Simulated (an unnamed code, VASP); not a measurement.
## One calculation of TiIn2Te3, two programs

The input INCAR:

```
SYSTEM = TiIn2Te3
PREC = Accurate
ENCUT = 600
EDIFF = 1E-6
ISMEAR = 0
SIGMA = 0.1
LREAL = .FALSE.
LASPH = .TRUE.
NELM = 60
ALGO = Normal
ISIF = 3
LWAVE = .FALSE.
LCHARG = .FALSE.
GGA = PE
IBRION = 2
NSW = 90
EDIFFG = -0.04
```

File KPOINTS:

```
regular mesh
0
G
  3 3 4
  0 0 0
```

POSCAR

```
TiIn2Te3
1.0
    6.3672542700      0.0000000000      0.0000000000
   -3.1836271300      5.5142039500      0.0000000000
    0.0000000000      0.0000000000      4.4721655300
Ti In Te
1 2 3
Direct
    0.0000000000      0.0000000000      0.8888130200
    0.6666666700      0.3333333300      0.9631379800
    0.3333333300      0.6666666700      0.9631379800
    0.5000000000      0.5000000000      0.4595159900
    0.5000000000      0.0000000000      0.4595159900
    0.0000000000      0.5000000000      0.4595159900
```

Input for the unnamed code:

```yaml
crystal:
  lattice:
    - [6.36725427, 0.0, 0.0]
    - [-3.18362713, 5.51420395, 0.0]
    - [0.0, 0.0, 4.47216553]
  atoms:
    - { symbol: Ti, position: [0.0, 0.0, 0.88881302] }
    - { symbol: In, position: [0.66666667, 0.33333333, 0.96313798] }
    - { symbol: In, position: [0.33333333, 0.66666667, 0.96313798] }
    - { symbol: Te, position: [0.5, 0.5, 0.45951599] }
    - { symbol: Te, position: [0.5, 0.0, 0.45951599] }
    - { symbol: Te, position: [0.0, 0.5, 0.45951599] }
basis:
  ecutwfc: 420
kpoints:
  mp_grid: { grid: [3, 3, 4] }
hamiltonian:
  xc: pbe
scf:
  occupations: { method: gaussian, width: 0.1 }
  lower_state_search: "off"
output:
  forces: true
  stress: true
  eigenvalues: true
relax:
  adjacent_minimum: "off"
  f_tol: 0.04
  max_steps: 70
  cell: { stress_tol: 0.4 }
```

Change from the starting cell: species swapped into the ErCo3Ge2 type (P6mm, No. 183).

Alike in both runs: task relaxation of cell and atoms; functional PBE; k mesh 3 × 3 × 4; occupations gaussian, width 0.1 eV; no spin polarisation.

|  | VASP | unnamed code |
| --- | --- | --- |
| version | VASP 6.6.1 | unnamed code |
| potentials or method | VASP PAW PBE potentials, release 64 (Ti_sv, In_d, Te) | scalar-relativistic, plane waves, PAW |
| plane-wave cutoff (eV) | 600 | 420 |
| valence electrons in the cell | 56 | 86 |

|  | VASP | unnamed code | unnamed code less VASP |
| --- | --- | --- | --- |
| gap on the k mesh at the Fermi level, each at its own relaxed structure (eV) | none | none | - |
| relaxed volume (Å³/atom) | 34.63 | 34.73 | +0.098 |
| relaxed length of the cell vector where the two differ most in proportion (Å) | 6.331 | 6.344 | +0.0134 |

A gap of «none» marks a metal or a gap that the smearing closes. VASP's potentials hold 56 valence electrons a cell and the unnamed code's 86, so a difference there can come from the potentials and not from the codes.

The k mesh is coarse, so the values compare programs but aren't converged. Neither program's run includes spin-orbit coupling. Noted on VASP's run: the volume moved by over 15 %.

Time and hardware:

|  | unnamed code | VASP |
| --- | --- | --- |
| wall time | 5.6 min | not given |
| run on | 1 thread | 1 core |
| processor | Intel Xeon at 2.5 GHz (Skylake/Cascade Lake) | Intel Xeon Platinum 8124M (Skylake/Cascade Lake) |
| launch command | `dft run input.yaml --threads 1 --pin off --max-ram 2560MiB --backend cpu --events-out ev --progress --plain --runs-dir out` | `mpirun -np 1 vasp_std > vasp.out` |

Each time is that of a single run on a host shared with other jobs, which can slow it. The unnamed code's time covers its whole relaxation, of 19 steps. The unnamed code was a development build.
